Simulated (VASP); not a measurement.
# AsP in VASP: single point with r2SCAN

Aim: the single point of AsP with r2SCAN.

Everything below comes from runs of VASP 6.6.1. Logs are shortened: lines on timing, memory, paths and dates and some standing lists are left out, and cuts for length are marked.

## Step 1: The cell of the first run

The cell holds a slab with vacuum, 2 atoms: a = 3.433 Å, b = 3.433 Å, c = 26.283 Å, α = 90.00°, β = 90.00°, γ = 120.00°.

## Step 2: Single point, r2SCAN

POSCAR

```
AsP
1.0
    3.4334971633      0.0000000000      0.0000000000
   -1.7167485816      2.9734957673      0.0000000000
    0.0000000000      0.0000000000     26.2827734898
P As
1 1
Direct
    0.3333333333      0.6666666667      0.3223085358
    0.6666666667      0.3333333333      0.3717349125
```

INCAR.step1

```
  ALGO = Normal
  DIPOL = 0.5 0.5 0.347
  EDIFF = 1E-5
  ENCUT = 440
  GGA = PE
  GGA_COMPAT = False
  IDIPOL = 3
  ISMEAR = 0
  LASPH = True
  LCHARG = False
  LDIPOL = True
  LREAL = False
  LWAVE = True
  NBANDS = 12
  NELM = 120
  NELMDL = -8
  PREC = Accurate
  SIGMA = 0.01
```

INCAR.step2

```
  ALGO = Normal
  DIPOL = 0.5 0.5 0.347
  EDIFF = 1E-6
  ENCUT = 440
  GGA_COMPAT = False
  IDIPOL = 3
  ISIF = 2
  ISMEAR = 0
  ISTART = 1
  LASPH = True
  LCHARG = True
  LDIPOL = True
  LELF = True
  LMIXTAU = True
  LREAL = False
  LVACPOTAV = True
  LVHAR = True
  LWAVE = False
  METAGGA = R2SCAN
  NBANDS = 12
  NELM = 120
  PREC = Accurate
  SIGMA = 0.01
```

KPOINTS

```
k-points
0
Gamma
  6 6 1
```

Potentials or basis: VASP PAW PBE potentials, release 64 (P, As).

Command:

```console
$ cat potpaw_PBE.64/P/POTCAR potpaw_PBE.64/As/POTCAR > POTCAR
$ cp INCAR.step1 INCAR
$ mpirun -np 1 vasp_std > vasp.out
$ cp INCAR.step2 INCAR
$ mpirun -np 1 vasp_std > vasp.out
```

OUTCAR:

```text
EDIFF = 1E-6
   ENCUT = 440
   ISIF = 2
   ISMEAR = 0
   ISTART = 1
   LASPH = True
   LREAL = False
   METAGGA = R2SCAN
   NELM = 120
   PREC = Accurate

 ion  position               nearest neighbor table
   1  0.333  0.667  0.322-   2 2.37   2 2.37   2 2.37
   2  0.667  0.333  0.372-   1 2.37   1 2.37   1 2.37

  LATTYP: Found a hexagonal cell.
 ALAT       =     3.4334971633
 C/A-ratio  =     7.6548114764

  Lattice vectors:

 A1 = (   3.4334971633,   0.0000000000,   0.0000000000)
 A2 = (  -1.7167485816,   2.9734957673,   0.0000000000)
 A3 = (   0.0000000000,   0.0000000000,  26.2827734898)

Analysis of symmetry for initial positions (statically):
=====================================================================
 Subroutine PRICEL returns:
 Original cell was already a primitive cell.

 Routine SETGRP: Setting up the symmetry group for a
 hexagonal supercell.

 Subroutine GETGRP returns: Found  6 space group operations
 (whereof  6 operations were pure point group operations)
 out of a pool of 24 trial point group operations.

The static configuration has the point symmetry C_3v.

Analysis of symmetry for dynamics (positions and initial velocities):
=====================================================================
 Subroutine PRICEL returns:
 Original cell was already a primitive cell.

 Routine SETGRP: Setting up the symmetry group for a
 hexagonal supercell.

 Subroutine GETGRP returns: Found  6 space group operations
 (whereof  6 operations were pure point group operations)
 out of a pool of 24 trial point group operations.

The dynamic configuration has the point symmetry C_3v.

 Subroutine INISYM returns: Found  6 space group operations
 (whereof  6 operations are pure point group operations),
 and found     1 'primitive' translations

----------------------------------------------------------------------------------------

                                     Primitive cell

  volume of cell :     268.3337

  direct lattice vectors                    reciprocal lattice vectors
     3.433497163  0.000000000  0.000000000     0.291248238  0.168152249  0.000000000
    -1.716748582  2.973495767  0.000000000     0.000000000  0.336304498  0.000000000
     0.000000000  0.000000000 26.282773490     0.000000000  0.000000000  0.038047735

  length of vectors
[... 74 lines left out ...]
   PSTRESS=    0.0 pullay stress
   NELECT =      10.0000    total number of electrons
   NUPDOWN=      -1.0000    fix difference up-down
   EMIN   =  10.00;   EMAX   =-10.00  energy-range for DOS
   EFERMI =   0.00;   METHOD = LEGACY
   ISMEAR =     0;   SIGMA  =   0.01  broadening in eV -4-tet -1-fermi 0-gaus
   EFERMI_NEDOS =   21; number of points for ismear=-14 and -15
   IALGO  =     38    algorithm
   IMIX   =      4    mixing-type and parameters
     AMIX     =   0.40;   BMIX     =  1.00
     AMIX_MAG =   1.60;   BMIX_MAG =  1.00
  volume/ion in A,a.u.               =     134.17       905.40
  Fermi-wavevector in a.u.,A,eV,Ry     =   0.546827  1.033353  4.068407  0.299020
  Thomas-Fermi vector in A             =   1.576808
   LORBIT       =      0    0 simple, 1 ext, 2 COOP (PROOUT), +10 PAW based schemes
   METAGGA = R2SCAN    functional components
   LHFCALC =     F    Hartree Fock is set to
   AEXX    =    0.0000 exact exchange contribution
   IVDW    =     0    specifies the selected vdW correction
   LEPSILON=     F    determine dielectric tensor
   LRPA    =     F    only Hartree local field effects (RPA)
 non-spin polarized calculation
 Gauss-broadening in eV      SIGMA  =   0.01
  energy-cutoff  :      440.00
  volume of cell :      268.33
 maximum number of plane-waves:      5648
 NGX is ok and might be reduce to    24
   NGX = 11   NGY = 11   NGZ = 89

 number of electron       9.9999997 magnetization

 dipolmoment           0.000000      0.000000     -0.026962 electrons x Angstroem

 Free energy of the ion-electron system (eV)
  ---------------------------------------------------
  ext. energy  EPLUGINS =         0.00000000
  ---------------------------------------------------
  free energy    TOTEN  =       -23.50482532 eV

  energy without entropy =      -23.50482532  energy(sigma->0) =      -23.50482532

 E-fermi :  -4.5099     XC(G=0):  -1.9340

 val. band max:       -4.5552026106   @ k =   0.0000   0.0000   0.0000
 cond. band min:      -2.3352277628   @ k =   0.3333  -0.0000   0.0000
 fundamental gap:      2.2199748479
 Fermi energy:        -4.5099162897

 k-point     1 :       0.0000    0.0000    0.0000
  band No.  band energies     occupation
      1     -18.9234      2.00000
      2     -11.2976      2.00000
      3      -4.8382      2.00000
      4      -4.5552      2.00000
      5      -4.5552      2.00000
      6      -1.1927      0.00000
      7      -0.4290      0.00000
      8      -0.4290      0.00000
      9       1.2322      0.00000
     10       1.6302      0.00000
     11       1.9580      0.00000
     12       2.2143      0.00000
[... 76 lines left out ...]
 k-point     7 :       0.3333    0.3333    0.0000
  band No.  band energies     occupation
      1     -14.9083      2.00000
      2     -14.3807      2.00000
      3      -9.4960      2.00000
      4      -6.3853      2.00000
      5      -6.3066      2.00000
      6      -1.9979      0.00000
      7       1.0748      0.00000
      8       1.1843      0.00000
      9       4.5415      0.00000
     10       5.3104      0.00000
     11       5.9341      0.00000
     12       6.0170      0.00000

------------------------ aborting loop because EDIFF is reached ----------------------------------------

  FORCE on cell =-STRESS in cart. coord.  units (eV):
  Direction    XX          YY          ZZ          XY          YZ          ZX
  --------------------------------------------------------------------------------------
  -------------------------------------------------------------------------------------
  Total        0.0432557      0.0432557     -0.0613699      0.0000000      0.0000000      0.0000000
  in kB        0.2582728      0.2582728     -0.3664300      0.0000000      0.0000000      0.0000000
  external PRESSURE =       0.0500385 kB  Pullay stress =       0.0000000 kB

 VOLUME and BASIS-vectors are now :
 -----------------------------------------------------------------------------
  energy-cutoff  :      440.00
  volume of cell :      268.33
      direct lattice vectors                 reciprocal lattice vectors
     3.433497163  0.000000000  0.000000000     0.291248238  0.168152249  0.000000000
    -1.716748582  2.973495767  0.000000000     0.000000000  0.336304498  0.000000000
     0.000000000  0.000000000 26.282773490     0.000000000  0.000000000  0.038047735

 POSITION                                       TOTAL-FORCE (eV/Angst)
 -----------------------------------------------------------------------------------
     -0.00000      1.98233      8.47116        -0.000000      0.000000      0.040538
      1.71675      0.99117      9.77022         0.000000     -0.000000     -0.040538
 -----------------------------------------------------------------------------------
    total drift:                               -0.000000     -0.000000      0.000036

  FREE ENERGIE OF THE ION-ELECTRON SYSTEM (eV)
  ---------------------------------------------------
  free  energy   TOTEN  =       -23.5048253219 eV

  energy  without entropy=      -23.5048253219  energy(sigma->0) =      -23.50482532

 vacuum level on the upper side and lower side of the slab         1.366         1.844
```

OUTCAR.step1:

```text
EDIFF = 1E-5
   ENCUT = 440
   GGA = PE
   ISMEAR = 0
   LASPH = True
   LREAL = False
   NELM = 120
   NELMDL = -8
   PREC = Accurate

[... 313 lines left out ...]
      1.71675      0.99117      9.77022         0.000000      0.000000      0.358879
 -----------------------------------------------------------------------------------
    total drift:                                0.000000      0.000000      0.000790

  FREE ENERGIE OF THE ION-ELECTRON SYSTEM (eV)
  ---------------------------------------------------
  free  energy   TOTEN  =        -9.9097370072 eV

  energy  without entropy=       -9.9097370072  energy(sigma->0) =       -9.90973701

 vacuum level on the upper side and lower side of the slab         1.364         1.839
```

It took 3.4 min on 1 thread of Intel Xeon (Emerald Rapids), shared host; peak memory 0.34 GiB.

Results:

- Free energy: -23.5048 eV
- Largest force: 0.041 eV/Å
- Band gap on the k mesh: 2.22 eV (least direct gap 2.58 eV)

Forces on the atoms (eV/Å):
```
P    0.000  0.000  0.041
As   0.000  0.000 -0.041
```

Caveat: the PAW data sets were made with another functional, which shifts forces and pressure a little.
